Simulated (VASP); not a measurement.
BaO, 2 atoms in the cell. It takes space group Fm-3m (No. 225, cubic). Conventional cell: a = 5.434 Å, b = 5.434 Å, c = 5.434 Å, α = 90.00°, β = 90.00°, γ = 90.00°. Within 3.6 Å of Ba (site symmetry m-3m) lie 6 O at 2.72 Å. Within 3.6 Å of O (site symmetry m-3m) lie 6 Ba at 2.72 Å. 

```yaml
Program: VASP 6.6.1
Task: single point
Functional: LDA
Potentials_or_basis: VASP PAW LDA potentials, release 64 (Ba_sv, O)
Cutoff: 600 eV
k_mesh: 10 × 10 × 10
Occupations: gaussian, width 0.02 eV
Spin: no spin polarisation
Dipole_correction: no
Further_INCAR_settings: ALGO = Normal; EDIFF = 1e-06; NBANDS = 15
```

Potentials or basis: VASP PAW LDA potentials, release 64 (Ba_sv, O).

Command:

```console
$ cat potpaw_LDA.64/Ba_sv/POTCAR potpaw_LDA.64/O/POTCAR > POTCAR
$ mpirun -np 1 vasp_std > vasp.out
```

Hardware: 1 thread of Intel(R) Xeon(R) Platinum 8488C (Sapphire Rapids) (shared host).

Q: How long does it take, and how much memory?

A: Run time: 29 s on 1 thread of Intel(R) Xeon(R) Platinum 8488C (Sapphire Rapids), with other jobs on the host, peak memory 0.17 GiB. Counts: scf iterations 13, k points 47.
